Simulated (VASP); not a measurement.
Rh, 1 atom in the cell. The structure is cubic, space group Fm-3m (No. 225). The conventional cell has a = 3.796 Å, b = 3.796 Å, c = 3.796 Å, α = 90.00°, β = 90.00°, γ = 90.00°. Within 3.5 Å of Rh (site symmetry m-3m) lie 12 Rh at 2.68 Å. 

```yaml
Program: VASP 6.6.1
Task: single point
Functional: LDA
Potentials_or_basis: VASP PAW LDA potentials, release 64 (Rh_pv)
Cutoff: 500 eV
k_mesh: 15 × 15 × 15
Occupations: fermi-dirac, width 0.001 eV
Spin: collinear spin, zero start
Starting_moments: "[0.0] μB"
Fixed_moment: 0 μB
Dipole_correction: no
Further_INCAR_settings: ALGO = Normal; EDIFF = 1e-06; NBANDS = 18
```

Potentials or basis: VASP PAW LDA potentials, release 64 (Rh_pv).

Run with:

```sh
$ cat potpaw_LDA.64/Rh_pv/POTCAR > POTCAR
$ mpirun -np 1 vasp_std > vasp.out
```

Hardware: 1 thread of Intel Xeon 8481C, with other jobs on the host.

Question: How long does it take, and how much memory?

Answer: Wall time 41 s on 1 thread of Intel Xeon 8481C, on a shared host, peak memory 0.15 GiB. Counts: scf iterations 11, k points 120.
